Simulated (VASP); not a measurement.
# AlGaN2 (an interface model) in VASP: single point with PBE

Aim: the single point of AlGaN2 (an interface model) with PBE.

All numbers are computed with VASP 6.6.1; they aren't measurements. Logs are shortened: lines on timing, memory, paths and dates and some standing lists are left out, and cuts for length are marked.

**1. The cell of the first run**

The cell holds layers of an interface, 16 atoms: a = 3.217 Å, b = 3.217 Å, c = 17.590 Å, α = 90.00°, β = 90.00°, γ = 90.00°.

**2. Single point, PBE**

The input, INCAR:

```
PREC = Accurate
ENCUT = 520
EDIFF = 1E-6
ISMEAR = 0
SIGMA = 0.03
LREAL = False
LASPH = True
NELM = 120
ALGO = Normal
ISIF = 2
LWAVE = False
LCHARG = False
GGA = PE
NBANDS = 66
GGA_COMPAT = False
```

The input, KPOINTS:

```
Automatic mesh
0
Gamma
  8 8 2
```

The input, POSCAR:

```
AlGaN2
1.0
    3.2165054456      0.0000000000      0.0000000000
    0.0000000000      3.2165054456      0.0000000000
    0.0000000000      0.0000000000     17.5900192591
Ga N Al
4 8 4
Direct
    0.0000000000      0.0000000000      0.0339965405
    0.5000000000      0.5000000000      0.1582396502
    0.0000000000      0.0000000000      0.2796942607
    0.5000000000      0.5000000000      0.4048065161
    0.0000000000      0.5000000000      0.0951597232
    0.5000000000      1.0000000000      0.2168294695
    0.0000000000      0.5000000000      0.3384986009
    0.5000000000      1.0000000000      0.4746644413
    0.0000000000      0.5000000000      0.4962618913
    0.5000000000      0.0000000000      0.6235946204
    0.0000000000      0.5000000000      0.7345025674
    0.5000000000      0.0000000000      0.8458652457
    0.5000000000      0.5000000000      0.5579787175
    0.0000000000      0.0000000000      0.6754396018
    0.5000000000      0.5000000000      0.7862778249
    0.0000000000      0.0000000000      0.8986274704
```

Potentials or basis: VASP PAW PBE potentials, release 64 (Ga_d, N, Al).

Launch:

```console
$ cat potpaw_PBE.64/Ga_d/POTCAR potpaw_PBE.64/N/POTCAR potpaw_PBE.64/Al/POTCAR > POTCAR
$ mpirun -np 1 vasp_std > vasp.out
```

OUTCAR:

```text
PREC = Accurate
   ENCUT = 520
   EDIFF = 1E-6
   ISMEAR = 0
   LREAL = False
   LASPH = True
   NELM = 120
   ISIF = 2
   GGA = PE

 ion  position               nearest neighbor table
   1  0.000  0.000  0.034-   5 1.93   5 1.93  16 2.38
   2  0.500  0.500  0.158-   6 1.91   6 1.91   5 1.95   5 1.95
   3  0.000  0.000  0.280-   7 1.91   7 1.91   6 1.95   6 1.95
   4  0.500  0.500  0.405-   7 1.99   7 1.99   8 2.02   8 2.02   9 2.27   9 2.27  13 2.69
   5  0.000  0.500  0.095-   1 1.93   1 1.93   2 1.95   2 1.95
   6  0.500  0.000  0.217-   2 1.91   2 1.91   3 1.95   3 1.95
   7  0.000  0.500  0.338-   3 1.91   3 1.91   4 1.99   4 1.99
   8  0.500  0.000  0.475-   4 2.02   4 2.02  13 2.18  13 2.18
   9  0.000  0.500  0.496-  13 1.94  13 1.94   4 2.27   4 2.27
  10  0.500  0.000  0.624-  14 1.85  14 1.85  13 1.98  13 1.98
  11  0.000  0.500  0.735-  15 1.85  15 1.85  14 1.91  14 1.91
  12  0.500  0.000  0.846-  16 1.86  16 1.86  15 1.92  15 1.92
  13  0.500  0.500  0.558-   9 1.94   9 1.94  10 1.98  10 1.98   8 2.18   8 2.18   4 2.69  14 3.07
                            14 3.07  14 3.07  14 3.07
  14  0.000  0.000  0.675-  10 1.85  10 1.85  11 1.91  11 1.91  15 3.00  15 3.00  15 3.00  15 3.00
                            13 3.07  13 3.07  13 3.07  13 3.07
  15  0.500  0.500  0.786-  11 1.85  11 1.85  12 1.92  12 1.92  14 3.00  14 3.00  14 3.00  14 3.00
                            16 3.01  16 3.01  16 3.01  16 3.01
  16  0.000  0.000  0.899-  12 1.86  12 1.86   1 2.38  15 3.01  15 3.01  15 3.01  15 3.01

  LATTYP: Found a simple tetragonal cell.
 ALAT       =     3.2165054456
 C/A-ratio  =     5.4686738625

  Lattice vectors:

 A1 = (   3.2165054456,   0.0000000000,   0.0000000000)
 A2 = (   0.0000000000,   3.2165054456,   0.0000000000)
 A3 = (   0.0000000000,   0.0000000000,  17.5900192591)

Analysis of symmetry for initial positions (statically):
=====================================================================
 Subroutine PRICEL returns:
 Original cell was already a primitive cell.

 Routine SETGRP: Setting up the symmetry group for a
 simple tetragonal supercell.

 Subroutine GETGRP returns: Found  4 space group operations
 (whereof  4 operations were pure point group operations)
 out of a pool of 16 trial point group operations.

The static configuration has the point symmetry C_2v.

Analysis of symmetry for dynamics (positions and initial velocities):
=====================================================================
 Subroutine PRICEL returns:
 Original cell was already a primitive cell.

 Routine SETGRP: Setting up the symmetry group for a
 simple tetragonal supercell.

 Subroutine GETGRP returns: Found  4 space group operations
 (whereof  4 operations were pure point group operations)
 out of a pool of 16 trial point group operations.

The dynamic configuration has the point symmetry C_2v.

 Subroutine INISYM returns: Found  4 space group operations
 (whereof  4 operations are pure point group operations),
 and found     1 'primitive' translations

----------------------------------------------------------------------------------------

                                     Primitive cell

  volume of cell :     181.9847

  direct lattice vectors                    reciprocal lattice vectors
     3.216505446  0.000000000  0.000000000     0.310896411  0.000000000  0.000000000
     0.000000000  3.216505446  0.000000000     0.000000000  0.310896411  0.000000000
     0.000000000  0.000000000 17.590019259     0.000000000  0.000000000  0.056850421

  length of vectors
     3.216505446  3.216505446 17.590019259     0.310896411  0.310896411  0.056850421

  position of ions in fractional coordinates (direct lattice)
     0.000000000  0.000000000  0.033996540
     0.500000000  0.500000000  0.158239650
     0.000000000  0.000000000  0.279694261
     0.500000000  0.500000000  0.404806516
     0.000000000  0.500000000  0.095159723
     0.500000000  0.000000000  0.216829469
[... 8 lines left out ...]
     0.500000000  0.500000000  0.786277825
     0.000000000  0.000000000  0.898627470

  ion indices of the primitive-cell ions
   primitive index   ion index
                 1           1
                 2           2
                 3           3
                 4           4
                 5           5
                 6           6
[... 8 lines left out ...]
                15          15
                16          16

----------------------------------------------------------------------------------------

 KPOINTS: Automatic mesh

Automatic generation of k-mesh.
 Grid dimensions read from file:
 generate k-points for:    8    8    2

 Generating k-lattice:

  Cartesian coordinates                     Fractional coordinates (reciprocal lattice)
     0.038862051  0.000000000  0.000000000     0.125000000  0.000000000  0.000000000
     0.000000000  0.038862051  0.000000000     0.000000000  0.125000000  0.000000000
     0.000000000  0.000000000  0.028425210     0.000000000  0.000000000  0.500000000

  Length of vectors
     0.038862051  0.038862051  0.028425210

  Shift w.r.t. Gamma in fractional coordinates (k-lattice)
     0.000000000  0.000000000  0.000000000

 Subroutine IBZKPT returns following result:
 ===========================================

 Found     50 irreducible k-points:

 Following reciprocal coordinates:
            Coordinates               Weight
  0.000000  0.000000  0.000000      1.000000
  0.125000  0.000000  0.000000      2.000000
  0.000000  0.125000  0.000000      2.000000
  0.250000  0.000000  0.000000      2.000000
  0.000000  0.250000  0.000000      2.000000
  0.375000  0.000000  0.000000      2.000000
[... 16 lines left out ...]
  0.500000  0.375000  0.000000      2.000000
 -0.375000  0.500000  0.000000      2.000000
 [... further k-points ...]
   k-points           NKPTS =     50   k-points in BZ     NKDIM =     50   number of bands    NBANDS=     66
   number of dos      NEDOS =    301   number of ions     NIONS =     16
   total plane-waves  NPLWV =  80640
   dimension x,y,z NGX =    24 NGY =   24 NGZ =  140
   dimension x,y,z NGXF=    48 NGYF=   48 NGZF=  280
   ions per type =               4   8   4
   NGX,Y,Z   is equivalent  to a cutoff of  12.40, 12.40, 13.23 a.u.
   NGXF,Y,Z  is equivalent  to a cutoff of  24.81, 24.81, 26.46 a.u.
 SYSTEM =  unknown system
   PREC   = accura    normal or accurate (medium, high low for compatibility)
   ISTART =      0    job   : 0-new  1-cont  2-samecut
   ICHARG =      2    charge: 1-file 2-atom 10-const
   ISPIN  =      1    spin polarized calculation?
   LNONCOLLINEAR =      F non collinear calculations
   LSORBIT =      F    spin-orbit coupling
   LASPH  =      T    aspherical Exc in radial PAW
   ENCUT  =  520.0 eV  38.22 Ry    6.18 a.u.   5.98  5.98 32.71*2*pi/ulx,y,z
   NELM   =    120;   NELMIN=  2; NELMDL= -5     # of ELM steps
   EDIFF  = 0.1E-05   stopping-criterion for ELM
   LREAL  =      F    real-space projection
   EDIFFG = 0.1E-04   stopping-criterion for IOM
   NSW    =      0    number of steps for IOM
   IBRION =     -1    ionic relax: 0-MD 1-quasi-New 2-CG
   NFREE  =      0    steps in history (QN), initial steepest desc. (CG)
   ISIF   =      2    stress and relaxation
   ISYM   =      2    0-nonsym 1-usesym 2-fastsym
   POTIM  = 0.5000    time-step for ionic-motion
   TEBEG  =    0.0;   TEEND  =   0.0 temperature during run
   PSTRESS=    0.0 pullay stress
   NELECT =     104.0000    total number of electrons
   NUPDOWN=      -1.0000    fix difference up-down
   EMIN   =  10.00;   EMAX   =-10.00  energy-range for DOS
   EFERMI =   0.00;   METHOD = LEGACY
   ISMEAR =     0;   SIGMA  =   0.03  broadening in eV -4-tet -1-fermi 0-gaus
   EFERMI_NEDOS =   21; number of points for ismear=-14 and -15
   IALGO  =     38    algorithm
   IMIX   =      4    mixing-type and parameters
     AMIX     =   0.40;   BMIX     =  1.00
     AMIX_MAG =   1.60;   BMIX_MAG =  1.00
  volume/ion in A,a.u.               =      11.37        76.76
  Fermi-wavevector in a.u.,A,eV,Ry     =   1.358546  2.567279 25.111551  1.845647
  Thomas-Fermi vector in A             =   2.485370
   LORBIT       =      0    0 simple, 1 ext, 2 COOP (PROOUT), +10 PAW based schemes
   GGA     = PE    functional components
   LHFCALC =     F    Hartree Fock is set to
   AEXX    =    0.0000 exact exchange contribution
   IVDW    =     0    specifies the selected vdW correction
   LEPSILON=     F    determine dielectric tensor
   LRPA    =     F    only Hartree local field effects (RPA)
 non-spin polarized calculation
 Gauss-broadening in eV      SIGMA  =   0.03
  energy-cutoff  :      520.00
  volume of cell :      181.98
 maximum number of plane-waves:      4952
   NGX = 11   NGY = 11   NGZ = 65

 number of electron     104.0000010 magnetization

 Free energy of the ion-electron system (eV)
  ---------------------------------------------------
  ext. energy  EPLUGINS =         0.00000000
  ---------------------------------------------------
  free energy    TOTEN  =       -98.63997406 eV

  energy without entropy =      -98.63858703  energy(sigma->0) =      -98.63928055

 E-fermi :   6.7607     XC(G=0): -11.1602

 val. band max:        6.7592128799   @ k =   0.0000   0.3750   0.5000
 cond. band min:       6.7615230152   @ k =   0.3750   0.0000   0.5000
 fundamental gap:      0.0023101354
 Fermi energy:         6.7607128835

 k-point     1 :       0.0000    0.0000    0.0000
  band No.  band energies     occupation
      1     -10.5819      2.00000
      2     -10.4020      2.00000
      3     -10.1466      2.00000
      4      -9.8768      2.00000
      5      -9.2791      2.00000
      6      -8.7904      2.00000
[... 56 lines left out ...]
     63      12.7805      0.00000
     64      12.8670      0.00000

 k-point     2 :       0.1250    0.0000    0.0000
  band No.  band energies     occupation
      1     -10.4759      2.00000
      2     -10.2719      2.00000
      3     -10.0238      2.00000
      4      -9.8445      2.00000
      5      -9.2656      2.00000
      6      -8.7056      2.00000
[... 1463 lines left out ...]
     63      12.5758      0.00000
     64      12.6743      0.00000

 k-point    24 :      -0.3750    0.5000    0.0000
  band No.  band energies     occupation
      1      -9.8477      2.00000
      2      -9.5386      2.00000
      3      -9.0699      2.00000
      4      -8.4928      2.00000
      5      -8.4034      2.00000
      6      -8.3925      2.00000
[... 56 lines left out ...]
     63      12.3596      0.00000
     64      12.5362      0.00000

 [... further k-points ...]

 [bands above 64 left out]

------------------------ aborting loop because EDIFF is reached ----------------------------------------

  FORCE on cell =-STRESS in cart. coord.  units (eV):
  Direction    XX          YY          ZZ          XY          YZ          ZX
  --------------------------------------------------------------------------------------
  -------------------------------------------------------------------------------------
  Total        4.4457184      0.9199770     17.7711804      0.0000000      0.0000000      0.0000000
  in kB       39.1397133      8.0993965    156.4559053      0.0000000      0.0000000      0.0000000
  external PRESSURE =      67.8983384 kB  Pullay stress =       0.0000000 kB

 VOLUME and BASIS-vectors are now :
 -----------------------------------------------------------------------------
  energy-cutoff  :      520.00
  volume of cell :      181.98
      direct lattice vectors                 reciprocal lattice vectors
     3.216505446  0.000000000  0.000000000     0.310896411  0.000000000  0.000000000
     0.000000000  3.216505446  0.000000000     0.000000000  0.310896411  0.000000000
     0.000000000  0.000000000 17.590019259     0.000000000  0.000000000  0.056850421

 POSITION                                       TOTAL-FORCE (eV/Angst)
 -----------------------------------------------------------------------------------
      0.00000      0.00000      0.59800         0.000000      0.000000     -0.013784
      1.60825      1.60825      2.78344         0.000000      0.000000      0.010517
      0.00000      0.00000      4.91983         0.000000      0.000000      0.003764
      1.60825      1.60825      7.12055         0.000000      0.000000     -0.031624
      0.00000      1.60825      1.67386         0.000000      0.000000     -0.004090
      1.60825      0.00000      3.81403         0.000000      0.000000     -0.006652
[... 8 lines left out ...]
      1.60825      1.60825     13.83064         0.000000      0.000000      0.009813
      0.00000      0.00000     15.80687         0.000000      0.000000      0.001229
 -----------------------------------------------------------------------------------
    total drift:                                0.000000     -0.000000     -0.000113

  FREE ENERGIE OF THE ION-ELECTRON SYSTEM (eV)
  ---------------------------------------------------
  free  energy   TOTEN  =       -98.6399740633 eV

  energy  without entropy=      -98.6385870333  energy(sigma->0) =      -98.63928055
```

Run time: 11 min. Hardware: 1 thread of Oxide Virtual Turin-like, shared host; peak memory 0.51 GiB.

Results:

```
Free energy            : -98.6400 eV
Pressure               : 6.8 GPa
Largest force          : 0.032 eV/Å
Band gap on the k mesh : zero (bands 52 and 53 overlap by 1.31 eV)
```

Forces in eV/Å, atoms in the order of the input:
```
Ga   0.000  0.000 -0.014
Ga   0.000  0.000  0.011
Ga   0.000  0.000  0.004
Ga   0.000  0.000 -0.032
N    0.000  0.000 -0.004
N    0.000  0.000 -0.007
N    0.000  0.000 -0.006
N    0.000  0.000  0.019
N    0.000  0.000  0.030
N    0.000  0.000 -0.005
N    0.000  0.000 -0.010
N    0.000  0.000 -0.006
Al   0.000  0.000 -0.001
Al   0.000  0.000  0.010
Al   0.000  0.000  0.010
Al   0.000  0.000  0.001
```
